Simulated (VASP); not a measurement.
Wanted: the native input for a VASP 6.6.1 run.

- Task: single point
- Functional: LDA
- Potentials or basis: VASP PAW LDA potentials, release 64 (Sc_sv, Ir)
- Cutoff: 520 eV
- k mesh: 9 × 9 × 9
- Occupations: fermi-dirac, width 0.05 eV
- Spin: no spin polarisation
- Dipole correction: no
- Further INCAR settings: ALGO = Normal; EDIFF = 1e-06; NBANDS = 17

The structure of ScIr lies in POSCAR:

```
ScIr
1.0
    3.2060000000      0.0000000000      0.0000000000
    0.0000000000      3.2060000000      0.0000000000
    0.0000000000      0.0000000000      3.2060000000
Sc Ir
1 1
Direct
    0.4250000000      0.4250000000      0.4250000000
    0.0750000000      0.0750000000      0.0750000000
```

This cell differs from its parent crystal: shortest bond scaled by 0.7.

One way to write it, as run:

INCAR

```
SYSTEM = ScIr
  PREC = Accurate
  ENCUT = 520
  EDIFF = 1E-6
  ISMEAR = -1
  SIGMA = 0.05
  LREAL = .FALSE.
  LASPH = .TRUE.
  NELM = 80
  ALGO = Normal
  ISIF = 2
  LWAVE = .FALSE.
  LCHARG = .FALSE.
  NBANDS = 17
```

KPOINTS

```
Automatic mesh
0
G
  9 9 9
  0 0 0
```

Potentials or basis: VASP PAW LDA potentials, release 64 (Sc_sv, Ir).

Launch:

```sh
$ cat potpaw_LDA.64/Sc_sv/POTCAR potpaw_LDA.64/Ir/POTCAR > POTCAR
$ mpirun -np 1 vasp_std > vasp.out
```

It gave:

- Pressure: 43.3 GPa
- Largest force: 12.074 eV/Å
- Band gap on the k mesh: zero (bands 10 and 11 overlap by 0.46 eV)

Caveat: the cell differs from its parent crystal (shortest bond scaled by 0.7); atoms lie so close that the PAW spheres overlap strongly, which falsifies energies and pressures; the cell stands under pressure; spin-orbit coupling is left out, which moves the levels of the heavy elements; forces of over 1 eV/Å act on the atoms, so gaps and moduli don't describe the material at rest.

Run time: 48 s on 1 thread of AMD EPYC 7R13 Processor (Zen 3), on a shared host, peak memory 0.14 GiB.
